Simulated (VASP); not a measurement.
# Te2Pd in VASP: notebook, part 2 of 2

VASP 6.6.1.

**3. Single point, PBE+D3(BJ)**

This run uses another cell than the first one.

The input, INCAR:

```
SYSTEM = Te2Pd
PREC = Accurate ; ENCUT = 400
EDIFF = 1E-6 ; ISMEAR = 0
SIGMA = 0.01 ; LREAL = .False.
LASPH = .True. ; NELM = 120
ALGO = Normal ; ISIF = 2
LWAVE = .False. ; LCHARG = .False.
LDIPOL = .True. ; IDIPOL = 3
DIPOL = 0.5 0.5 0.500 ; GGA = PE
IVDW = 12 ; NBANDS = 18
GGA_COMPAT = .False. ; NELMDL = -8
```

The input, KPOINTS:

```
regular mesh
0
Gamma
  12 12 1
  0 0 0
```

The input, POSCAR:

```
Te2Pd
1.0
    3.8090000000      0.0000000000      0.0000000000
   -1.9045000000      3.2986907630      0.0000000000
    0.0000000000      0.0000000000     32.0000000000
Pd Te
1 2
Direct
    0.0000000000      0.0000000000      0.5000000000
    0.3333333333      0.6666666667      0.5423281250
    0.6666666667      0.3333333333      0.4576718750
```

Potentials or basis: VASP PAW PBE potentials, release 64 (Pd, Te).

Run with:

```sh
> cat potpaw_PBE.64/Pd/POTCAR potpaw_PBE.64/Te/POTCAR > POTCAR
> mpirun -np 1 vasp_std > vasp.out
```

OUTCAR:

```text
SYSTEM = Te2Pd
   PREC = Accurate
   ENCUT = 400
   EDIFF = 1E-6
   ISMEAR = 0
   LREAL = .False.
   LASPH = .True.
   NELM = 120
   ISIF = 2
   GGA = PE
   IVDW = 12
   NELMDL = -8
 IVDW          = 12

 ion  position               nearest neighbor table
   1  0.000  0.000  0.500-   2 2.58   3 2.58   2 2.58   3 2.58   3 2.58   2 2.58
   2  0.333  0.667  0.542-   1 2.58   1 2.58   1 2.58   3 3.49   3 3.49   3 3.49
   3  0.667  0.333  0.458-   1 2.58   1 2.58   1 2.58   2 3.49   2 3.49   2 3.49

  LATTYP: Found a hexagonal cell.
 ALAT       =     3.8090000000
 C/A-ratio  =     8.4011551588

  Lattice vectors:

 A1 = (   3.8090000000,   0.0000000000,   0.0000000000)
 A2 = (  -1.9045000000,   3.2986907630,   0.0000000000)
 A3 = (   0.0000000000,   0.0000000000,  32.0000000000)

Analysis of symmetry for initial positions (statically):
=====================================================================
 Subroutine PRICEL returns:
 Original cell was already a primitive cell.

 Routine SETGRP: Setting up the symmetry group for a
 hexagonal supercell.

 Subroutine GETGRP returns: Found 12 space group operations
 (whereof 12 operations were pure point group operations)
 out of a pool of 24 trial point group operations.

The static configuration has the point symmetry D_3d.

Analysis of symmetry for dynamics (positions and initial velocities):
=====================================================================
 Subroutine PRICEL returns:
 Original cell was already a primitive cell.

 Routine SETGRP: Setting up the symmetry group for a
 hexagonal supercell.

 Subroutine GETGRP returns: Found 12 space group operations
 (whereof 12 operations were pure point group operations)
 out of a pool of 24 trial point group operations.

The dynamic configuration has the point symmetry D_3d.

 Subroutine INISYM returns: Found 12 space group operations
 (whereof 12 operations are pure point group operations),
 and found     1 'primitive' translations

[... 113 lines left out ...]
  Thomas-Fermi vector in A             =   1.681040
   LORBIT       =      0    0 simple, 1 ext, 2 COOP (PROOUT), +10 PAW based schemes
   GGA     = PE    functional components
   LHFCALC =     F    Hartree Fock is set to
   AEXX    =    0.0000 exact exchange contribution
   IVDW    =    12    specifies the selected vdW correction
   LEPSILON=     F    determine dielectric tensor
   LRPA    =     F    only Hartree local field effects (RPA)
 non-spin polarized calculation
 Gauss-broadening in eV      SIGMA  =   0.01
  energy-cutoff  :      400.00
  volume of cell :      402.07
 maximum number of plane-waves:      7341
 NGX is ok and might be reduce to    28
   NGX = 13   NGY = 13   NGZ =105

 number of electron      21.9999996 magnetization

 dipolmoment           0.000000      0.000000     -0.000000 electrons x Angstroem

 Free energy of the ion-electron system (eV)
  ---------------------------------------------------
  ext. energy  EPLUGINS =         0.00000000
  ---------------------------------------------------
  free energy    TOTEN  =       -11.83070599 eV

  energy without entropy =      -11.83049173  energy(sigma->0) =      -11.83059886

 E-fermi :  -1.9691     XC(G=0):  -2.2929

 val. band max:       -2.0536713566   @ k =   0.0833  -0.0000   0.0000
 cond. band min:      -1.9660183862   @ k =   0.2500   0.2500   0.0000
 fundamental gap:      0.0876529704
 Fermi energy:        -1.9690640884

 k-point     1 :       0.0000    0.0000    0.0000
  band No.  band energies     occupation
      1     -15.6941      2.00000
      2     -13.5679      2.00000
      3      -7.9470      2.00000
      4      -7.8916      2.00000
      5      -7.8916      2.00000
      6      -6.3158      2.00000
[... 376 lines left out ...]
      5      -7.6541      2.00000
      6      -6.4934      2.00000
[... 10 lines left out ...]
     17       4.9924      0.00000
     18       5.9376      0.00000

------------------------ aborting loop because EDIFF is reached ----------------------------------------

 vacuum level on the upper side and lower side of the slab       (xc-potential included)        -0.106        -0.106

 Edisp (eV)   -1.08821

 E8    (eV) :    -0.5253

  FORCE on cell =-STRESS in cart. coord.  units (eV):
  Direction    XX          YY          ZZ          XY          YZ          ZX
  --------------------------------------------------------------------------------------
  -------------------------------------------------------------------------------------
  Total       5.81543     5.81543     4.21637     0.00000     0.00000     0.00000
  in kB      23.17342    23.17342    16.80145     0.00000     0.00000     0.00000
  external pressure =       21.05 kB  Pullay stress =        0.00 kB

 VOLUME and BASIS-vectors are now :
 -----------------------------------------------------------------------------
  energy-cutoff  :      400.00
  volume of cell :      402.07
      direct lattice vectors                 reciprocal lattice vectors
     3.809000000  0.000000000  0.000000000     0.262536099  0.151575287  0.000000000
    -1.904500000  3.298690763  0.000000000     0.000000000  0.303150575  0.000000000
     0.000000000  0.000000000 32.000000000     0.000000000  0.000000000  0.031250000

 POSITION                                       TOTAL-FORCE (eV/Angst)
 -----------------------------------------------------------------------------------
      0.00000      0.00000     16.00000         0.000000      0.000000      0.000000
     -0.00000      2.19913     17.35450        -0.000000     -0.000000      1.577788
      1.90450      1.09956     14.64550         0.000000      0.000000     -1.577788
 -----------------------------------------------------------------------------------
    total drift:                               -0.000000      0.000000      0.000000

  FREE ENERGIE OF THE ION-ELECTRON SYSTEM (eV)
  ---------------------------------------------------
  free  energy   TOTEN  =       -12.9189121677 eV

  energy  without entropy=      -12.9186979144  energy(sigma->0) =      -12.91880504

 vacuum level on the upper side and lower side of the slab         2.270         2.270
```

OSZICAR:

```text
N       E                     dE             d eps       ncg     rms          rms(c)
DAV:   1     0.155204316379E+03    0.15520E+03   -0.56583E+03   684   0.678E+02
DAV:   2     0.212201709801E+01   -0.15308E+03   -0.14182E+03  1042   0.142E+02
DAV:   3    -0.119382600601E+02   -0.14060E+02   -0.13896E+02   832   0.542E+01
[... 20 lines left out ...]
DAV:  24    -0.118306971662E+02   -0.22471E-04   -0.13088E-06   648   0.378E-03    0.333E-03
DAV:  25    -0.118306999566E+02   -0.27904E-05   -0.11278E-07   728   0.244E-03    0.289E-03
DAV:  26    -0.118307034307E+02   -0.34742E-05   -0.96384E-08   650   0.213E-03    0.172E-03
DAV:  27    -0.118307055874E+02   -0.21567E-05   -0.56084E-08   690   0.123E-03    0.175E-03
DAV:  28    -0.118307059872E+02   -0.39973E-06   -0.48747E-09   720   0.421E-04
   1 F= -.12918912E+02 E0= -.12918805E+02  d E =-.214253E-03
```

Wall time 3.4 min (1 thread of Intel Xeon 8481C, shared host); peak memory 0.46 GiB.

What came out:

- Free energy: -12.9189 eV
- Largest force: 1.578 eV/Å
- Band gap on the k mesh: zero (bands 11 and 12 overlap by 0.03 eV)
- Dispersion energy per atom: -0.363 eV

Forces on the atoms (eV/Å):
```
Pd   0.000  0.000  0.000
Te   0.000  0.000  1.578
Te   0.000  0.000 -1.578
```

Caveat: spin-orbit coupling is left out, which moves the levels of the heavy elements.

**4. Single point, PBE+D3(BJ)**

This run uses another cell than the first one.

The input, INCAR:

```
SYSTEM = Te2Pd
PREC     = Accurate       ! precision mode
ENCUT    = 400            ! plane-wave cutoff, eV
EDIFF    = 1E-6           ! SCF threshold, eV
ISMEAR   = -1             ! smearing method
SIGMA    = 0.01           ! smearing width, eV
LREAL    = .False.        ! projectors in reciprocal space
LASPH    = .True.         ! aspherical terms in the spheres
NELM     = 120            ! most SCF steps
ALGO     = Normal         ! electronic algorithm
ISIF     = 2              ! what is computed and relaxed
LWAVE    = .False.        ! write WAVECAR
LCHARG   = .False.        ! write CHGCAR
LDIPOL   = .True.       
IDIPOL   = 3            
DIPOL    = 0.5 0.5 0.500
GGA      = PE             ! functional
IVDW     = 12             ! dispersion correction
NBANDS   = 18             ! bands
GGA_COMPAT= .False.      
NELMDL   = -8
```

The input, KPOINTS:

```
Automatic mesh
0
Gamma
  12 12 1
  0 0 0
```

The input, POSCAR:

```
Te2Pd
1.0
    3.8090000000      0.0000000000      0.0000000000
   -1.9045000000      3.2986907630      0.0000000000
    0.0000000000      0.0000000000     32.0000000000
Pd Te
1 2
Direct
    0.0000000000      0.0000000000      0.5000000000
    0.3333333333      0.6666666667      0.5446093750
    0.6666666667      0.3333333333      0.4553906250
```

Run with:

```sh
> cat potpaw_PBE.64/Pd/POTCAR potpaw_PBE.64/Te/POTCAR > POTCAR
> mpirun -np 1 vasp_std > vasp.out
```

It took 3.6 min on 1 thread of Intel Xeon 8481C, shared host; peak memory 0.46 GiB.

The run converged. Its results:

| Property | Result |
| --- | --- |
| Free energy | -13.0936 eV |
| Largest force | 0.818 eV/Å |
| Band gap on the k mesh | zero (bands 11 and 12 overlap by 0.25 eV) |
| Dispersion energy per atom | -0.358 eV |

Forces in eV/Å, atoms in the order of the input:
```
Pd   0.000  0.000  0.000
Te   0.000  0.000  0.818
Te   0.000  0.000 -0.818
```

Levels at points of the mesh, in eV from the Fermi level:
```
           k point  band 9  band 10  band 11  band 12  band 13  band 14
(0.00, 0.00, 0.00)   -1.29     0.12     0.12     1.92     1.92     3.60
(0.50, 0.00, 0.00)   -3.08    -2.25    -2.14     0.97     1.46     3.49
```

Caveat: spin-orbit coupling is left out, which moves the levels of the heavy elements.

**5. The runs side by side**

| cell | smearing | gap on the mesh (eV) | largest force (eV/Å) |
| --- | --- | --- | --- |
| a = 3.862, b = 3.862, c = 32.000 Å, angles 90.0, 90.0, 120.0°, 3 atoms, atomic positions A | gaussian 0.01 eV | none | 0.23 |
| a = 3.809, b = 3.809, c = 32.000 Å, angles 90.0, 90.0, 120.0°, 3 atoms, atomic positions B | gaussian 0.01 eV | none | 1.58 |
| a = 3.809, b = 3.809, c = 32.000 Å, angles 90.0, 90.0, 120.0°, 3 atoms, atomic positions C | fermi-dirac 0.01 eV | none | 0.82 |

Alike in all rows: task single point; level PBE+D3(BJ); potentials or basis VASP PAW PBE potentials, release 64 (Pd, Te); no spin polarisation; k mesh 12 × 12 × 1; cutoff (eV) 400.

Caveats: spin-orbit coupling is left out, which moves the levels of the heavy elements.

Absolute energies hang on the potentials; compare differences alone.

The gap in the log of VASP goes by the Fermi energy; the results here count the filled bands.